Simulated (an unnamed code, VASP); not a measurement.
One calculation of TaN, two programs

```xyz
2
Lattice="2.9380 0.0000 0.0000 -1.4690 2.5444 0.0000 0.0000 0.0000 2.8830" Properties=species:S:1:pos:R:3 pbc="T T T"
Ta    0.0000    1.6963    1.4415
N     0.0000    0.0000    0.0000
```

Alike in both runs: task relaxation of cell and atoms; functional PBE; dispersion D3(BJ); k mesh 18 × 18 × 14; occupations gaussian, width 0.1 eV; no spin polarisation.

```csv
,VASP,unnamed code
version,VASP 6.6.1,unnamed code
potentials or method,"VASP PAW PBE potentials, release 64 (Ta_pv, N)","scalar-relativistic, plane waves, PAW"
plane-wave cutoff (eV),600,420
valence electrons in the cell,16,18
```

```tsv
	VASP	unnamed code	unnamed code less VASP
gap on the k mesh at the Fermi level, each at its own relaxed structure (eV)	none	none	-
relaxed volume (Å³/atom)	10.72	10.70	-0.019
relaxed length of the cell vector where the two differ most in proportion (Å)	2.883	2.881	-0.0021
```

A gap of «none» marks a metal or a gap that the smearing closes. VASP's potentials hold 16 valence electrons a cell and the unnamed code's 18, so a difference there can come from the potentials and not from the codes.

Neither program's run includes spin-orbit coupling.

Cost of the runs:

|  | VASP | unnamed code |
| --- | --- | --- |
| wall time | not given | 11 s |
| run on | 1 core | 4 threads |
| processor | Intel Xeon Platinum 8488C (Sapphire Rapids) | Intel Xeon Platinum 8488C (Sapphire Rapids) |
| launch command | `mpirun -np 1 vasp_std > vasp.out` | `dft run input.yaml --threads 4 --pin off --max-ram 10240MiB --backend cpu --events-out ev --progress --plain --runs-dir out` |

Each time is that of a single run on a host shared with other jobs, which can slow it. The unnamed code's time covers its whole relaxation, of 7 steps. The unnamed code was a development build.
